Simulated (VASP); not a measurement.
# Nb (Im-3m) in VASP: single point with PBE

Aim: the single point of Nb with PBE.

All numbers are computed with VASP 6.6.1; they aren't measurements. Logs are shortened: lines on timing, memory, paths and dates and some standing lists are left out, and cuts for length are marked.

## Step 1: The cell of the first run

Symmetry: Im-3m, No. 229, cubic system. The conventional cell has a = 3.311 Å, b = 3.311 Å, c = 3.311 Å, α = 90.00°, β = 90.00°, γ = 90.00°. Nb (site symmetry m-3m) has 14 Nb at 2.87 to 3.31 Å within 3.8 Å.

## Step 2: Single point, PBE

INCAR reads:

```
SYSTEM = Nb
  PREC = Accurate
  ENCUT = 500
  EDIFF = 1E-6
  ISMEAR = 0
  SIGMA = 0.1
  LREAL = .FALSE.
  LASPH = .TRUE.
  NELM = 120
  ALGO = Normal
  ISIF = 2
  LWAVE = .FALSE.
  LCHARG = .FALSE.
  GGA = PE
  NBANDS = 12
  GGA_COMPAT = .FALSE.
```

KPOINTS reads:

```
regular mesh
0
G
  18 18 18
  0 0 0
```

POSCAR reads:

```
Nb
1.0
   -1.6555335919      1.6555335919      1.6555335919
    1.6555335919     -1.6555335919      1.6555335919
    1.6555335919      1.6555335919     -1.6555335919
Nb
1
Direct
    0.0000000000      0.0000000000      0.0000000000
```

Potentials or basis: VASP PAW PBE potentials, release 64 (Nb_sv).

The run is started by

```sh
$ cat potpaw_PBE.64/Nb_sv/POTCAR > POTCAR
$ mpirun -np 1 vasp_std > vasp.out
```

OUTCAR:

```text
SYSTEM = Nb
   PREC = Accurate
   ENCUT = 500
   EDIFF = 1E-6
   ISMEAR = 0
   LREAL = .FALSE.
   LASPH = .TRUE.
   NELM = 120
   ISIF = 2
   GGA = PE

 ion  position               nearest neighbor table
   1  0.000  0.000  0.000-

  LATTYP: Found a body centered cubic cell.
 ALAT       =     3.3110671838

  Lattice vectors:

 A1 = (  -1.6555335919,   1.6555335919,   1.6555335919)
 A2 = (   1.6555335919,  -1.6555335919,   1.6555335919)
 A3 = (   1.6555335919,   1.6555335919,  -1.6555335919)

Analysis of symmetry for initial positions (statically):
=====================================================================
 Subroutine PRICEL returns:
 Original cell was already a primitive cell.

 Routine SETGRP: Setting up the symmetry group for a
 body centered cubic supercell.

 Subroutine GETGRP returns: Found 48 space group operations
 (whereof 48 operations were pure point group operations)
 out of a pool of 48 trial point group operations.

The static configuration has the point symmetry O_h .

Analysis of symmetry for dynamics (positions and initial velocities):
=====================================================================
 Subroutine PRICEL returns:
 Original cell was already a primitive cell.

 Routine SETGRP: Setting up the symmetry group for a
 body centered cubic supercell.

 Subroutine GETGRP returns: Found 48 space group operations
 (whereof 48 operations were pure point group operations)
 out of a pool of 48 trial point group operations.

The dynamic configuration has the point symmetry O_h .

 Subroutine INISYM returns: Found 48 space group operations
 (whereof 48 operations are pure point group operations),
 and found     1 'primitive' translations

----------------------------------------------------------------------------------------

                                     Primitive cell

  volume of cell :      18.1499

  direct lattice vectors                    reciprocal lattice vectors
    -1.655533592  1.655533592  1.655533592     0.000000000  0.302017430  0.302017430
     1.655533592 -1.655533592  1.655533592     0.302017430  0.000000000  0.302017430
     1.655533592  1.655533592 -1.655533592     0.302017430  0.302017430  0.000000000

  length of vectors
     2.867468295  2.867468295  2.867468295     0.427117145  0.427117145  0.427117145

  position of ions in fractional coordinates (direct lattice)
     0.000000000  0.000000000  0.000000000

  ion indices of the primitive-cell ions
   primitive index   ion index
                 1           1

----------------------------------------------------------------------------------------

 KPOINTS: regular mesh

Automatic generation of k-mesh.
 Grid dimensions read from file:
 generate k-points for:   18   18   18

 Generating k-lattice:

  Cartesian coordinates                     Fractional coordinates (reciprocal lattice)
     0.000000000  0.016778746  0.016778746     0.055555556  0.000000000  0.000000000
     0.016778746  0.000000000  0.016778746     0.000000000  0.055555556  0.000000000
     0.016778746  0.016778746  0.000000000     0.000000000  0.000000000  0.055555556

  Length of vectors
     0.023728730  0.023728730  0.023728730

  Shift w.r.t. Gamma in fractional coordinates (k-lattice)
     0.000000000  0.000000000  0.000000000

 Subroutine IBZKPT returns following result:
 ===========================================

 Found    195 irreducible k-points:

 Following reciprocal coordinates:
            Coordinates               Weight
  0.000000  0.000000  0.000000      1.000000
  0.055556  0.000000  0.000000     12.000000
  0.111111  0.000000  0.000000     12.000000
  0.166667  0.000000  0.000000     12.000000
  0.222222  0.000000  0.000000     12.000000
  0.277778  0.000000  0.000000     12.000000
[... 16 lines left out ...]
  0.333333  0.111111  0.000000     48.000000
  0.388889  0.111111  0.000000     48.000000
 [... further k-points ...]
   k-points           NKPTS =    195   k-points in BZ     NKDIM =    195   number of bands    NBANDS=     12
   number of dos      NEDOS =    301   number of ions     NIONS =      1
   total plane-waves  NPLWV =  13824
   dimension x,y,z NGX =    24 NGY =   24 NGZ =   24
   dimension x,y,z NGXF=    48 NGYF=   48 NGZF=   48
   ions per type =               1
   NGX,Y,Z   is equivalent  to a cutoff of  13.91, 13.91, 13.91 a.u.
   NGXF,Y,Z  is equivalent  to a cutoff of  27.83, 27.83, 27.83 a.u.
 SYSTEM =  Nb
   PREC   = accura    normal or accurate (medium, high low for compatibility)
   ISTART =      0    job   : 0-new  1-cont  2-samecut
   ICHARG =      2    charge: 1-file 2-atom 10-const
   ISPIN  =      1    spin polarized calculation?
   LNONCOLLINEAR =      F non collinear calculations
   LSORBIT =      F    spin-orbit coupling
   LASPH  =      T    aspherical Exc in radial PAW
   ENCUT  =  500.0 eV  36.75 Ry    6.06 a.u.   5.23  5.23  5.23*2*pi/ulx,y,z
   NELM   =    120;   NELMIN=  2; NELMDL= -5     # of ELM steps
   EDIFF  = 0.1E-05   stopping-criterion for ELM
   LREAL  =      F    real-space projection
   EDIFFG = 0.1E-04   stopping-criterion for IOM
   NSW    =      0    number of steps for IOM
   IBRION =     -1    ionic relax: 0-MD 1-quasi-New 2-CG
   NFREE  =      0    steps in history (QN), initial steepest desc. (CG)
   ISIF   =      2    stress and relaxation
   ISYM   =      2    0-nonsym 1-usesym 2-fastsym
   POTIM  = 0.5000    time-step for ionic-motion
   TEBEG  =    0.0;   TEEND  =   0.0 temperature during run
   PSTRESS=    0.0 pullay stress
   NELECT =      13.0000    total number of electrons
   NUPDOWN=      -1.0000    fix difference up-down
   EMIN   =  10.00;   EMAX   =-10.00  energy-range for DOS
   EFERMI =   0.00;   METHOD = LEGACY
   ISMEAR =     0;   SIGMA  =   0.10  broadening in eV -4-tet -1-fermi 0-gaus
   EFERMI_NEDOS =   21; number of points for ismear=-14 and -15
   IALGO  =     38    algorithm
   IMIX   =      4    mixing-type and parameters
     AMIX     =   0.40;   BMIX     =  1.00
     AMIX_MAG =   1.60;   BMIX_MAG =  1.00
  volume/ion in A,a.u.               =      18.15       122.48
  Fermi-wavevector in a.u.,A,eV,Ry     =   1.464754  2.767983 29.191348  2.145504
  Thomas-Fermi vector in A             =   2.580692
   LORBIT       =      0    0 simple, 1 ext, 2 COOP (PROOUT), +10 PAW based schemes
   GGA     = PE    functional components
   LHFCALC =     F    Hartree Fock is set to
   AEXX    =    0.0000 exact exchange contribution
   IVDW    =     0    specifies the selected vdW correction
   LEPSILON=     F    determine dielectric tensor
   LRPA    =     F    only Hartree local field effects (RPA)
 non-spin polarized calculation
 Gauss-broadening in eV      SIGMA  =   0.10
  energy-cutoff  :      500.00
  volume of cell :       18.15
 maximum number of plane-waves:       473
 NGX is ok and might be reduce to    24

 number of electron      13.0000000 magnetization

 Free energy of the ion-electron system (eV)
  ---------------------------------------------------
  ext. energy  EPLUGINS =         0.00000000
  ---------------------------------------------------
  free energy    TOTEN  =       -10.21969888 eV

  energy without entropy =      -10.21130844  energy(sigma->0) =      -10.21550366

 E-fermi :  11.0531     XC(G=0): -12.4612

 val. band max:       11.0469032881   @ k =   0.3333   0.2222   0.0000
 cond. band min:      11.0593329121   @ k =   0.2778   0.0556   0.0000
 fundamental gap:      0.0124296239
 Fermi energy:        11.0530857574

 k-point     1 :       0.0000    0.0000    0.0000
  band No.  band energies     occupation
      1     -43.3088      2.00000
      2     -18.6220      2.00000
      3     -18.6220      2.00000
      4     -18.6220      2.00000
      5       5.1411      2.00000
      6      11.4395      0.00000
      7      11.4395      0.00000
      8      11.4395      0.00000
      9      14.3238      0.00000
     10      14.3238      0.00000
     11      25.2713      0.00000
     12      25.2713      0.00000

 k-point     2 :       0.0556    0.0000    0.0000
  band No.  band energies     occupation
      1     -43.3018      2.00000
      2     -18.6651      2.00000
      3     -18.6351      2.00000
      4     -18.6223      2.00000
      5       5.2683      2.00000
      6      11.3612      0.00001
      7      11.4217      0.00000
      8      11.5605      0.00000
      9      14.2015      0.00000
     10      14.3241      0.00000
     11      25.3762      0.00000
     12      25.4912      0.00000

 k-point     3 :       0.1111    0.0000    0.0000
  band No.  band energies     occupation
      1     -43.2815      2.00000
      2     -18.7879      2.00000
      3     -18.6726      2.00000
      4     -18.6233      2.00000
      5       5.6327      2.00000
      6      11.1448      0.19450
      7      11.3456      0.00004
      8      11.9184      0.00000
      9      13.9390      0.00000
     10      14.3308      0.00000
     11      25.6337      0.00000
     12      26.1287      0.00000
[... 286 lines left out ...]
 k-point    23 :       0.3333    0.1111    0.0000
  band No.  band energies     occupation
      1     -43.0907      2.00000
      2     -19.7723      2.00000
      3     -19.0342      2.00000
      4     -18.6892      2.00000
      5       7.8485      2.00000
      6       9.6884      2.00000
      7      11.5788      0.00000
      8      14.0924      0.00000
      9      15.0852      0.00000
     10      16.9145      0.00000
     11      23.5750      0.00000
     12      24.3593      0.00000

 k-point    24 :       0.3889    0.1111    0.0000
  band No.  band energies     occupation
      1     -43.0709      2.00000
      2     -19.8637      2.00000
      3     -19.0778      2.00000
      4     -18.6912      2.00000
      5       7.7634      2.00000
      6       9.5675      2.00000
      7      12.1606      0.00000
      8      14.2081      0.00000
      9      15.2759      0.00000
     10      17.7377      0.00000
     11      22.8856      0.00000
     12      23.5914      0.00000

 [... further k-points ...]

------------------------ aborting loop because EDIFF is reached ----------------------------------------

  FORCE on cell =-STRESS in cart. coord.  units (eV):
  Direction    XX          YY          ZZ          XY          YZ          ZX
  --------------------------------------------------------------------------------------
  -------------------------------------------------------------------------------------
  Total       -0.0406894     -0.0406894     -0.0406894      0.0000000      0.0000000      0.0000000
  in kB       -3.5918459     -3.5918459     -3.5918459      0.0000000      0.0000000      0.0000000
  external PRESSURE =      -3.5918459 kB  Pullay stress =       0.0000000 kB

 VOLUME and BASIS-vectors are now :
 -----------------------------------------------------------------------------
  energy-cutoff  :      500.00
  volume of cell :       18.15
      direct lattice vectors                 reciprocal lattice vectors
    -1.655533592  1.655533592  1.655533592     0.000000000  0.302017430  0.302017430
     1.655533592 -1.655533592  1.655533592     0.302017430  0.000000000  0.302017430
     1.655533592  1.655533592 -1.655533592     0.302017430  0.302017430  0.000000000

 POSITION                                       TOTAL-FORCE (eV/Angst)
 -----------------------------------------------------------------------------------
      0.00000      0.00000      0.00000         0.000000     -0.000000      0.000000
 -----------------------------------------------------------------------------------
    total drift:                                0.000000      0.000000      0.000000

  FREE ENERGIE OF THE ION-ELECTRON SYSTEM (eV)
  ---------------------------------------------------
  free  energy   TOTEN  =       -10.2196988798 eV

  energy  without entropy=      -10.2113084386  energy(sigma->0) =      -10.21550366
```

Run time: 38 s. Hardware: 1 thread of Intel Xeon (Emerald Rapids), shared host; peak memory 0.16 GiB.

What came out:

| Property | Result |
| --- | --- |
| Free energy | -10.2197 eV |
| Pressure | -0.4 GPa |
| Band gap on the k mesh | zero (an odd number of electrons rules out a gap without spin polarisation) |
